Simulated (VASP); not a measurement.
Runs of VASP 6.6.1 on TaN. The structure is that of space group Fm-3m (No. 225), or close to it. The cells are those of the table. 

| task | U | cell | gap on the mesh (eV) | pressure (GPa) | relaxed volume (Å³/atom) |
| --- | --- | --- | --- | --- | --- |
| relaxation of cell and atoms | Ta d U = 5.0 eV | relaxed from a = 3.082 Å, angles 60.0°, 2 atoms | none | -0.1 | 11.10 |
| relaxation of cell and atoms | Ta d U = 4.0 eV | relaxed from a = 3.082 Å, angles 60.0°, 2 atoms | none | -0.1 | (a) |
| single point | Ta d U = 3.0 eV | a = 3.117 Å, angles 60.0°, 2 atoms | none | 6.3 | - |
| relaxation of cell and atoms | Ta d U = 6.0 eV | relaxed from a = 3.082 Å, angles 60.0°, 2 atoms | none | 0.1 | 11.19 |

Alike in all rows: level r2SCAN+U; potentials or basis VASP PAW PBE potentials, release 64 (Ta_sv_GW, N); no spin polarisation; k mesh 10 × 10 × 10; cutoff (eV) 770; smearing fermi-dirac 0.05 eV.

Question: Estimate the missing entries.

Answer: (a) 11.00.

Caveats: the PAW data sets were made with another functional, which shifts forces and pressure a little; spin-orbit coupling is left out, which moves the levels of the heavy elements; U without spin polarisation on a metal has little footing; the cell stands under pressure (at least some runs).

A k mesh can miss the band edges, and the runs leave out spin-orbit coupling on Ta.

A gap of «none» marks levels without a gap at the run's occupations.

Wall-clock times with 2 atoms in the input: r2SCAN+U single point, 91 s; r2SCAN+U cell relaxation (3 runs), 6.5 to 20 min each. They ran on one MPI rank of various AMD EPYC and Intel Xeon processors. Launch command: `mpirun -np 1 vasp_std > vasp.out`. This isn't a like-for-like benchmark. The hosts were shared with other jobs.
